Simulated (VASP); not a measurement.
# Si48C47 (a cell with a defect) in VASP: notebook, part 3 of 3

VASP 6.6.1. The steps go on from the part before.

### Step 5. Single point, PBEsol, collinear spin

File INCAR:

```
PREC = Accurate ; ENCUT = 520
EDIFF = 1E-6 ; ISMEAR = -1
SIGMA = 0.05 ; LREAL = Auto
LASPH = T ; NELM = 200
ALGO = Normal ; ISIF = 2
LWAVE = F ; LCHARG = F
ISPIN = 2 ; MAGMOM = 0 0 0 0 0 0.5 0.5 0 0 0.5 0 0 0 0 0 0 0 0.5 0 0 0 0 0 0 0 0 0 0 0 0 0 0 0 0 0 0 0 0 0 0 0 0 0 0 0 0 0 0 0 0 0 0 0 0 0 0 0 0 0 0 0 0 0 0 0 0 0 0 0 0 0 0 0 0 0 0 0 0 0 0 0 0 0 0 0 0 0 0 0 0 0 0 0 0 0
LORBIT = 11 ; GGA = PS
NBANDS = 247 ; ISYM = -1
GGA_COMPAT = F ; KPAR = 1
```

File KPOINTS:

```
explicit points
1
Reciprocal
  0.25000000   0.25000000   0.25000000 1
```

File POSCAR:

```
Si48C47
1.0
    9.2342040000      0.0000000000      0.0000000000
    0.0000000000     10.6627400000      0.0000000000
    0.0000000000      0.0000000000     10.0759470000
Si C
48 47
Direct
    0.0004710000      0.9994780000      0.4997910000
    0.3367760000      0.0034620000      0.4996360000
    0.1698850000      0.2514020000      0.4999480000
    0.9993890000      0.5007190000      0.5000800000
    0.6676180000      0.9993120000      0.4997020000
    0.5133090000      0.2586880000      0.5007410000
    0.3319920000      0.5043370000      0.5026070000
    0.1654900000      0.7516190000      0.4999980000
    0.8366970000      0.2491540000      0.4995510000
    0.6582300000      0.4870920000      0.5021520000
    0.4989090000      0.7492450000      0.4998430000
    0.8305220000      0.7459370000      0.4998390000
    0.0011930000      0.1665520000      0.2499200000
    0.3350690000      0.1678660000      0.2497840000
    0.1667030000      0.4169710000      0.2499490000
    0.9994500000      0.6665590000      0.2497950000
    0.6682290000      0.1661170000      0.2492180000
    0.4996630000      0.4155830000      0.2458670000
    0.3325730000      0.6671640000      0.2496290000
    0.1670600000      0.9172670000      0.2499140000
    0.8333890000      0.4160900000      0.2499880000
    0.6652520000      0.6651750000      0.2500950000
    0.5004290000      0.9167100000      0.2497500000
    0.8332780000      0.9159550000      0.2497590000
    0.1668170000      0.0837280000      0.7496820000
    0.0005030000      0.3334740000      0.7498960000
    0.5003400000      0.0837080000      0.7489940000
    0.3336740000      0.3339710000      0.7501470000
    0.1649300000      0.5841900000      0.7503220000
    0.9989600000      0.8334020000      0.7497200000
    0.8336160000      0.0834000000      0.7498090000
    0.6677220000      0.3329990000      0.7514660000
    0.4990750000      0.5834940000      0.7506650000
    0.3328400000      0.8339960000      0.7496390000
    0.8323520000      0.5830770000      0.7495350000
    0.6658700000      0.8333630000      0.7497730000
    0.9999110000      0.9999710000      0.9997640000
    0.3335070000      0.0003680000      0.9997770000
    0.1671270000      0.2501600000      0.9998200000
    0.9995950000      0.5001190000      0.9999850000
    0.6667660000      0.9999080000      0.9993660000
    0.5006620000      0.2498380000      0.9987250000
    0.3328320000      0.5003310000      0.9992580000
    0.1659210000      0.7504010000      0.9998910000
    0.8342140000      0.2498060000      0.9999520000
    0.6663340000      0.4996860000      0.9993500000
    0.4995320000      0.7501750000      0.9998460000
    0.8326010000      0.7496760000      0.9998930000
    0.0000890000      0.9998700000      0.1873090000
    0.3338620000      0.0006180000      0.1876210000
    0.1676730000      0.2502550000      0.1872550000
    0.9998030000      0.4998330000      0.1874030000
    0.6671440000      0.9995980000      0.1867140000
    0.5014720000      0.2484580000      0.1854640000
    0.3323090000      0.5006960000      0.1866920000
    0.1660630000      0.7505160000      0.1873540000
    0.8345570000      0.2496920000      0.1870050000
    0.6675180000      0.4996320000      0.1866010000
    0.4996050000      0.7499240000      0.1872040000
    0.8323610000      0.7492630000      0.1876230000
    0.9999710000      0.9999790000      0.6871640000
    0.3336730000      0.0009600000      0.6866920000
    0.1674250000      0.2504580000      0.6872330000
    0.9991400000      0.5000730000      0.6871330000
    0.6668910000      0.0001290000      0.6869420000
    0.5011480000      0.2513420000      0.6881200000
    0.3315890000      0.5010100000      0.6898890000
    0.1658020000      0.7507240000      0.6872500000
    0.8340180000      0.2499390000      0.6871630000
    0.6650670000      0.4989230000      0.6890560000
    0.4991180000      0.7499790000      0.6872490000
    0.8319640000      0.7494150000      0.6869700000
    0.0034380000      0.1662890000      0.4380250000
    0.3409140000      0.1744390000      0.4377910000
    0.1673210000      0.4177220000      0.4378690000
    0.9993430000      0.6668550000      0.4378670000
    0.6713540000      0.1653960000      0.4367310000
    0.3313480000      0.6692330000      0.4372780000
    0.1687140000      0.9192700000      0.4379330000
    0.8330800000      0.4150690000      0.4374100000
    0.6610060000      0.6587290000      0.4379990000
    0.5011290000      0.9165970000      0.4378090000
    0.8330990000      0.9141640000      0.4379020000
    0.1667050000      0.0834420000      0.9377930000
    0.0005320000      0.3334880000      0.9378230000
    0.5002160000      0.0830660000      0.9369830000
    0.3337900000      0.3334950000      0.9379650000
    0.1655360000      0.5840170000      0.9381230000
    0.9991100000      0.8333690000      0.9377830000
    0.8334830000      0.0833150000      0.9376960000
    0.6676640000      0.3329600000      0.9385840000
    0.4997050000      0.5835120000      0.9383380000
    0.3328170000      0.8336430000      0.9378100000
    0.8330590000      0.5832630000      0.9375740000
    0.6662560000      0.8332270000      0.9376710000
```

Started as:

```sh
cat potpaw_PBE.64/Si/POTCAR potpaw_PBE.64/C/POTCAR > POTCAR
mpirun -np 4 vasp_std > vasp.out
```

Run time: 2.3 min. Hardware: 4 MPI ranks of Intel Xeon 6975P-C (Granite Rapids), shared host; peak memory 0.49 GiB.

The run converged. Its results:

```yaml
Free_energy: -749.8297 eV
Pressure: 0.0 GPa
Largest_force: 0.034 eV/Å
Net_moment: 1.95 μB per cell
Site_moments: Si +0.00, -0.00, +0.01, +0.06, +0.16, +0.04, +0.17 (each value once); C +0.00, -0.00, +0.02, +0.03, +0.01 (each value once) μB
Valence_electrons_inside_the_program's_atomic_spheres: Si 1.68, 1.66, 1.67, 1.61, 1.69, 1.59 (each value once); C 2.53, 2.52, 2.54, 2.49 (each value once)
```

Forces in eV/Å, atoms in the order of the input:
```
Si  -0.001  0.000  0.003
Si   0.001  0.010  0.003
Si  -0.001 -0.003  0.003
Si  -0.006  0.003  0.001
Si  -0.005  0.002  0.003
Si  -0.007  0.014  0.016
Si  -0.018 -0.014 -0.026
Si  -0.007  0.001  0.003
Si  -0.001 -0.001  0.003
Si   0.005 -0.022  0.009
Si   0.001  0.004  0.000
Si  -0.002  0.003  0.002
Si   0.001  0.001 -0.001
Si   0.001  0.003  0.000
Si   0.003  0.003 -0.003
Si   0.000  0.002  0.003
Si  -0.004  0.004 -0.005
Si  -0.012  0.019  0.022
Si   0.007 -0.005 -0.003
Si  -0.006  0.000 -0.003
Si  -0.004  0.004 -0.010
Si  -0.003  0.001 -0.004
Si   0.002 -0.003 -0.001
Si   0.004  0.002 -0.001
Si  -0.002 -0.001  0.001
Si   0.003 -0.001  0.002
Si  -0.002  0.006 -0.001
Si   0.006 -0.015  0.002
Si  -0.010  0.004 -0.002
Si  -0.006 -0.001  0.001
Si   0.002 -0.003  0.002
Si  -0.003  0.006  0.003
Si   0.015  0.003  0.008
Si   0.003  0.002  0.003
Si  -0.004  0.001  0.003
Si   0.000 -0.003  0.003
Si  -0.001  0.000  0.001
Si   0.000  0.000  0.001
Si   0.001  0.001  0.002
Si  -0.008 -0.003  0.001
Si  -0.001  0.000  0.001
Si   0.007  0.006  0.000
Si   0.002  0.001  0.015
Si   0.001  0.005  0.002
Si  -0.005  0.003  0.002
Si   0.001 -0.006  0.007
Si  -0.003  0.001  0.003
Si  -0.001  0.000  0.001
C   -0.001 -0.002 -0.002
C    0.001  0.000  0.003
C   -0.006 -0.005  0.006
C   -0.001 -0.003 -0.005
C   -0.001 -0.001  0.004
C    0.005 -0.009  0.014
C   -0.008  0.005 -0.013
C   -0.005 -0.001  0.002
C    0.006  0.001  0.006
C    0.012  0.002 -0.009
C    0.002  0.002 -0.002
C    0.002  0.002  0.000
C    0.002  0.000 -0.004
C    0.002 -0.008  0.005
C   -0.005 -0.002 -0.001
C    0.001  0.000 -0.005
C   -0.003  0.000  0.001
C   -0.007 -0.004  0.010
C    0.020 -0.004 -0.022
C   -0.003 -0.002 -0.001
C    0.003  0.000  0.003
C   -0.002  0.011 -0.001
C    0.000  0.000 -0.005
C    0.003  0.001  0.000
C    0.005 -0.004  0.000
C   -0.002  0.000 -0.003
C    0.009  0.003  0.000
C    0.005  0.007 -0.004
C    0.002  0.005 -0.007
C    0.008 -0.018  0.000
C    0.008 -0.011 -0.007
C    0.004  0.006 -0.002
C   -0.009  0.004 -0.004
C    0.008  0.001  0.000
C   -0.002  0.006 -0.003
C    0.000  0.000 -0.002
C    0.002 -0.006 -0.002
C   -0.001 -0.010  0.003
C    0.001  0.000 -0.002
C    0.003  0.002 -0.008
C   -0.002 -0.003 -0.001
C    0.000 -0.002 -0.003
C    0.005  0.000 -0.002
C    0.000 -0.004 -0.008
C   -0.006  0.002 -0.003
C   -0.002  0.001 -0.002
C    0.004  0.006 -0.001
```

Stress tensor (GPa, compression positive):
```
-0.32 -0.73  0.13
-0.73 -0.66  0.15
 0.13  0.15  0.96
```

Levels at points of the mesh, in eV from the Fermi level:
Spin up:
| k point | band 187 | band 188 | band 189 | band 190 | band 191 | band 192 | band 193 | band 194 | band 195 | band 196 |
| --- | --- | --- | --- | --- | --- | --- | --- | --- | --- | --- |
| (0.25, 0.25, 0.25) | -2.25 | -2.08 | -1.89 | -0.35 | -0.18 | 0.48 | 0.92 | 1.06 | 1.21 | 1.30 |
Spin down:
```tsv
k point	band 185	band 186	band 187	band 188	band 189	band 190	band 191	band 192	band 193	band 194
(0.25, 0.25, 0.25)	-2.33	-2.25	-2.23	-2.07	-1.87	0.19	0.34	0.68	0.95	1.12
```

Caveat: the PAW data sets were made with another functional, which shifts forces and pressure a little.
